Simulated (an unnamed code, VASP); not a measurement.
## Two plane-wave programs on CaO

```
Ca O
1.0
     3.41584    0.00000    0.00000
     0.00000    3.41584    0.00000
     0.00000    0.00000    4.83073
Ca O
2 2
Direct
  0.00000 0.00000 0.00000
  0.50000 0.50000 0.50000
  0.50000 0.50000 0.00000
  0.00000 0.00000 0.50000
```

Alike in both runs: task single point; functional HSE06; k mesh 4 × 4 × 4; no spin polarisation.

|  | VASP | unnamed code |
| --- | --- | --- |
| version | VASP 6.6.1 | unnamed code |
| potentials or method | VASP PAW PBE potentials, release 64 (Ca_sv, O) | scalar-relativistic, plane waves, PAW |
| plane-wave cutoff (eV) | 520 | 420 |
| occupations | gaussian, width 0.01 eV | fixed |
| valence electrons in the cell | 32 | 32 |

The unnamed code gave:

| Property | Result |
| --- | --- |
| gap on the k mesh at the Fermi level (eV) | 5.31 |
| least direct gap on the mesh (eV) | 5.31 |
| pressure (GPa) | -2.2 |

**Question.** Estimate VASP's values.

**Answer.** gap on the k mesh at the Fermi level (eV): 5.29; least direct gap on the mesh (eV): 5.30; pressure (GPa): -1.6.

The unnamed code's warnings: stress exchange threshold loose, stress scf threshold loose.

The k mesh is coarse, so the values compare programs but aren't converged.

Time and hardware:

|  | VASP | unnamed code |
| --- | --- | --- |
| wall time | not given | 25 s |
| run on | 1 core | 2 threads |
| processor | Intel Xeon 8259CL | AMD EPYC 7R13 (Zen 3) |
| launch command | `mpirun -np 1 vasp_std > vasp.out` | `dft run input.yaml --threads 2 --pin off --max-ram 32768MiB --backend cpu --events-out ev --progress --plain --runs-dir out` |

Each run was timed once on a host shared with other jobs, which can slow it. A time includes anything else that the run computed. The unnamed code was a development build.
